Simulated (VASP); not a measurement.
# ZnO (zincite) (P1) in VASP: single point with PBE

Aim: the single point of ZnO (zincite) with PBE.

Everything below comes from runs of VASP 6.6.1. Logs are shortened: lines on timing, memory, paths and dates and some standing lists are left out, and cuts for length are marked.

## (1) The cell of the first run

The typed cell holds 4 atoms: a = 3.249 Å, b = 3.249 Å, c = 5.206 Å, α = 90.00°, β = 90.00°, γ = 120.00°.

## (2) Single point, PBE

The input, INCAR:

```
SYSTEM = ZnO
PREC = Accurate
ENCUT = 520
EDIFF = 1E-6
ISMEAR = 0
SIGMA = 0.01
LREAL = .False.
LASPH = .True.
NELM = 60
ALGO = Normal
ISIF = 2
LWAVE = .False.
LCHARG = .False.
GGA = PE
NBANDS = 26
```

The input, KPOINTS:

```
Automatic mesh
0
Gamma
  12 12 4
  0 0 0
```

The input, POSCAR:

```
ZnO
1.0
    3.2493080000      0.0000000000      0.0000000000
   -1.6246540000      2.8139830000      0.0000000000
    0.0000000000      0.0000000000      5.2057090000
Zn O
2 2
Direct
    0.3333333333      0.6666666667      0.5000000000
    0.7282182340      0.3333333333      0.0000000000
    0.6666666667      0.3333333333      0.3790100000
    0.3333333333      0.6666666667      0.8790100000
```

Potentials or basis: VASP PAW PBE potentials, release 64 (Zn, O).

Launch:

```console
> cat potpaw_PBE.64/Zn/POTCAR potpaw_PBE.64/O/POTCAR > POTCAR
> mpirun -np 1 vasp_std > vasp.out
```

OUTCAR:

```text
SYSTEM = ZnO
   PREC = Accurate
   ENCUT = 520
   EDIFF = 1E-6
   ISMEAR = 0
   LREAL = .False.
   LASPH = .True.
   NELM = 60
   ISIF = 2
   GGA = PE

 ion  position               nearest neighbor table
   1  0.333  0.667  0.500-   4 1.97   3 1.98   3 1.98   3 1.98
   2  0.728  0.333  0.000-   4 1.82   3 1.98   4 1.99   4 2.15
   3  0.667  0.333  0.379-   1 1.98   1 1.98   1 1.98   2 1.98
   4  0.333  0.667  0.879-   2 1.82   1 1.97   2 1.99   2 2.15

  LATTYP: Found a hexagonal cell.
 ALAT       =     3.2493080000
 C/A-ratio  =     1.6020977390

  Lattice vectors:

 A1 = (   3.2493080000,   0.0000000000,   0.0000000000)
 A2 = (  -1.6246540000,   2.8139830000,   0.0000000000)
 A3 = (   0.0000000000,   0.0000000000,   5.2057090000)

Analysis of symmetry for initial positions (statically):
=====================================================================
 Subroutine PRICEL returns:
 Original cell was already a primitive cell.

 Routine SETGRP: Setting up the symmetry group for a
 hexagonal supercell.

 Subroutine GETGRP returns: Found  1 space group operations
 (whereof  1 operations were pure point group operations)
 out of a pool of 24 trial point group operations.

The static configuration has the point symmetry C_1 .

Analysis of symmetry for dynamics (positions and initial velocities):
=====================================================================
 Subroutine PRICEL returns:
 Original cell was already a primitive cell.

 Routine SETGRP: Setting up the symmetry group for a
 hexagonal supercell.

 Subroutine GETGRP returns: Found  1 space group operations
 (whereof  1 operations were pure point group operations)
 out of a pool of 24 trial point group operations.

The dynamic configuration has the point symmetry C_1 .

 Subroutine INISYM returns: Found  1 space group operations
 (whereof  1 operations are pure point group operations),
 and found     1 'primitive' translations

----------------------------------------------------------------------------------------

                                     Primitive cell

  volume of cell :      47.5984

[... 86 lines left out ...]
   ISPIN  =      1    spin polarized calculation?
   LNONCOLLINEAR =      F non collinear calculations
   LSORBIT =      F    spin-orbit coupling
   LASPH  =      T    aspherical Exc in radial PAW
   ENCUT  =  520.0 eV  38.22 Ry    6.18 a.u.   6.04  6.04  9.68*2*pi/ulx,y,z
   NELM   =     60;   NELMIN=  2; NELMDL= -5     # of ELM steps
   EDIFF  = 0.1E-05   stopping-criterion for ELM
   LREAL  =      F    real-space projection
   EDIFFG = 0.1E-04   stopping-criterion for IOM
   NSW    =      0    number of steps for IOM
   IBRION =     -1    ionic relax: 0-MD 1-quasi-New 2-CG
   NFREE  =      0    steps in history (QN), initial steepest desc. (CG)
   ISIF   =      2    stress and relaxation
   ISYM   =      2    0-nonsym 1-usesym 2-fastsym
   POTIM  = 0.5000    time-step for ionic-motion
   TEBEG  =    0.0;   TEEND  =   0.0 temperature during run
   PSTRESS=    0.0 pullay stress
   NELECT =      36.0000    total number of electrons
   NUPDOWN=      -1.0000    fix difference up-down
   EMIN   =  10.00;   EMAX   =-10.00  energy-range for DOS
   EFERMI =   0.00;   METHOD = LEGACY
   ISMEAR =     0;   SIGMA  =   0.01  broadening in eV -4-tet -1-fermi 0-gaus
   EFERMI_NEDOS =   21; number of points for ismear=-14 and -15
   IALGO  =     38    algorithm
   IMIX   =      4    mixing-type and parameters
     AMIX     =   0.40;   BMIX     =  1.00
     AMIX_MAG =   1.60;   BMIX_MAG =  1.00
  volume/ion in A,a.u.               =      11.90        80.30
  Fermi-wavevector in a.u.,A,eV,Ry     =   1.491574  2.818667 30.270162  2.224794
  Thomas-Fermi vector in A             =   2.604212
   LORBIT       =      0    0 simple, 1 ext, 2 COOP (PROOUT), +10 PAW based schemes
   GGA     = PE    functional components
   LHFCALC =     F    Hartree Fock is set to
   AEXX    =    0.0000 exact exchange contribution
   IVDW    =     0    specifies the selected vdW correction
   LEPSILON=     F    determine dielectric tensor
   LRPA    =     F    only Hartree local field effects (RPA)
 non-spin polarized calculation
 Gauss-broadening in eV      SIGMA  =   0.01
  energy-cutoff  :      520.00
  volume of cell :       47.60
 maximum number of plane-waves:      1302
   NGX = 13   NGY = 13   NGZ = 19

 number of electron      36.0000017 magnetization

 Free energy of the ion-electron system (eV)
  ---------------------------------------------------
  ext. energy  EPLUGINS =         0.00000000
  ---------------------------------------------------
  free energy    TOTEN  =       -17.65912111 eV

  energy without entropy =      -17.65912111  energy(sigma->0) =      -17.65912111

 E-fermi :   1.2703     XC(G=0): -10.9104

 val. band max:        1.2185370608   @ k =   0.0000   0.0000   0.0000
 cond. band min:       2.0474885682   @ k =   0.0000   0.0000   0.0000
 fundamental gap:      0.8289515074
 Fermi energy:         1.2702589809

 k-point     1 :       0.0000    0.0000    0.0000
  band No.  band energies     occupation
      1     -16.9256      2.00000
      2     -16.1875      2.00000
      3      -4.7810      2.00000
      4      -4.5402      2.00000
      5      -4.4561      2.00000
      6      -4.3723      2.00000
[... 685 lines left out ...]
     25      14.9642      0.00000
     26      15.9564      0.00000

 [... further k-points ...]

------------------------ aborting loop because EDIFF is reached ----------------------------------------

  FORCE on cell =-STRESS in cart. coord.  units (eV):
  Direction    XX          YY          ZZ          XY          YZ          ZX
  --------------------------------------------------------------------------------------
  -------------------------------------------------------------------------------------
  Total        2.6106025      1.9995137      2.2360234      1.6361269     -0.4813855     -1.0589585
  in kB       87.8737374     67.3042868     75.2652812     55.0725681    -16.2035925    -35.6448909
  external PRESSURE =      76.8144351 kB  Pullay stress =       0.0000000 kB

 VOLUME and BASIS-vectors are now :
 -----------------------------------------------------------------------------
  energy-cutoff  :      520.00
  volume of cell :       47.60
      direct lattice vectors                 reciprocal lattice vectors
     3.249308000  0.000000000  0.000000000     0.307757836  0.177684087  0.000000000
    -1.624654000  2.813983000  0.000000000     0.000000000  0.355368174  0.000000000
     0.000000000  0.000000000  5.205709000     0.000000000  0.000000000  0.192096792

 POSITION                                       TOTAL-FORCE (eV/Angst)
 -----------------------------------------------------------------------------------
     -0.00000      1.87599      2.60285         0.063005      0.016387     -0.076351
      1.82465      0.93799      0.00000        -1.719389     -0.684588      0.385777
      1.62465      0.93799      1.97302        -0.006577     -0.026248     -0.006210
     -0.00000      1.87599      4.57587         1.662961      0.694448     -0.303215
 -----------------------------------------------------------------------------------
    total drift:                                0.000303      0.000143     -0.000068

  FREE ENERGIE OF THE ION-ELECTRON SYSTEM (eV)
  ---------------------------------------------------
  free  energy   TOTEN  =       -17.6591211132 eV

  energy  without entropy=      -17.6591211132  energy(sigma->0) =      -17.65912111
```

OSZICAR:

```text
N       E                     dE             d eps       ncg     rms          rms(c)
DAV:   1     0.297153248730E+03    0.29715E+03   -0.18191E+04 15368   0.202E+03
DAV:   2     0.111837085999E+02   -0.28597E+03   -0.26818E+03 15952   0.412E+02
DAV:   3    -0.203367590420E+02   -0.31520E+02   -0.31098E+02 16814   0.140E+02
DAV:   4    -0.209539480310E+02   -0.61719E+00   -0.61584E+00 16896   0.199E+01
DAV:   5    -0.209570201320E+02   -0.30721E-02   -0.30719E-02 16408   0.146E+00    0.152E+01
DAV:   6    -0.174817387743E+02    0.34753E+01   -0.67368E+00 24082   0.628E+01    0.931E+00
DAV:   7    -0.176980253308E+02   -0.21629E+00   -0.30233E+00 15546   0.173E+01    0.555E+00
DAV:   8    -0.177087720852E+02   -0.10747E-01   -0.51712E-01 22378   0.755E+00    0.168E+00
DAV:   9    -0.176564088117E+02    0.52363E-01   -0.10632E-01 22360   0.635E+00    0.312E-01
DAV:  10    -0.176590015689E+02   -0.25928E-02   -0.37955E-02 15394   0.134E+00    0.130E-01
DAV:  11    -0.176590794344E+02   -0.77866E-04   -0.54366E-04 16198   0.211E-01    0.310E-02
DAV:  12    -0.176591184763E+02   -0.39042E-04   -0.68931E-05 16624   0.192E-01    0.202E-02
DAV:  13    -0.176591252842E+02   -0.68079E-05   -0.16151E-05 16682   0.745E-02    0.189E-02
DAV:  14    -0.176591210618E+02    0.42224E-05   -0.10935E-05 19228   0.390E-02    0.259E-03
DAV:  15    -0.176591211132E+02   -0.51398E-07   -0.21465E-06 11946   0.180E-02
   1 F= -.17659121E+02 E0= -.17659121E+02  d E =-.236017E-16
```

stdout:

```text
POSCAR found type information on POSCAR ZnO
 POSCAR found :  2 types and       4 ions
 scaLAPACK will be used
 LDA part: xc-table for (Slater+PW92), standard interpolation
 POSCAR, INCAR and KPOINTS ok, starting setup
 FFT: planning ... GRIDC
 FFT: planning ... GRID_SOFT
 FFT: planning ... GRID
 WAVECAR not read
 entering main loop
```

Wall time 1.9 min (1 thread of Intel Xeon Platinum 8559C (Emerald Rapids), shared host); peak memory 0.39 GiB.

Results:

| Quantity | Value |
| --- | --- |
| Free energy | -17.6591 eV |
| Pressure | 7.7 GPa |
| Largest force | 1.890 eV/Å |
| Band gap on the k mesh | 0.83 eV, direct |

Forces in eV/Å, atoms in the order of the input:
```
Zn   0.063  0.016 -0.076
Zn  -1.719 -0.685  0.386
O   -0.007 -0.026 -0.006
O    1.663  0.694 -0.303
```

Caveat: forces of over 1 eV/Å act on the atoms, so gaps and moduli don't describe the material at rest.
